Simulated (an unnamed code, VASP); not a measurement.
## One calculation of InSb, two programs

```
CELL_PARAMETERS angstrom
0.00000 3.22496 3.22496
3.22496 0.00000 3.22496
3.22496 3.22496 0.00000
ATOMIC_POSITIONS crystal
In 0.00000 0.00000 0.00000
Sb 0.75000 0.75000 0.75000
```

Alike in both runs: functional LDA; k mesh 12 × 12 × 12; occupations gaussian, width 0.1 eV; no spin polarisation.

The unnamed code relaxed the structure, and its values are those at the end. VASP's run is a single point on that final structure, the one shown.

|  | VASP | unnamed code |
| --- | --- | --- |
| version | VASP 6.6.1 | unnamed code |
| potentials or method | VASP PAW LDA potentials, release 64 (In_d, Sb), cutoff 500 eV | scalar-relativistic, plane waves, PAW |
| valence electrons in the cell | 18 | 28 |

VASP gave:

* gap on the k mesh at the Fermi level (eV): none
* pressure (GPa): 0.1

Q: Which values does the unnamed code return?

A: gap on the k mesh at the Fermi level (eV): none; pressure (GPa): 0.0.

LDA's correlation is that of Perdew and Zunger in VASP and of Perdew and Wang (1992) in the unnamed code. A gap of «none» marks a metal or a gap that the smearing closes. VASP's potentials hold 18 valence electrons a cell and the unnamed code's 28, so a difference there can come from the potentials and not from the codes.

Spin-orbit coupling is off throughout.

How long it took:

|  | unnamed code | VASP |
| --- | --- | --- |
| wall time | 5.6 s | not given |
| run on | 4 threads | 1 core |
| processor | Arm Neoverse V1 | Intel Xeon 6975P-C (Granite Rapids) |
| launch command | `dft run input.yaml --threads 4 --pin off --max-ram 10240MiB --backend cpu --events-out ev --progress --plain --runs-dir out` | `mpirun -np 1 vasp_std > vasp.out` |

Each run was timed once on a host shared with other jobs, which can slow it. The unnamed code's time covers its whole relaxation, of 2 steps. The unnamed code was a development build.
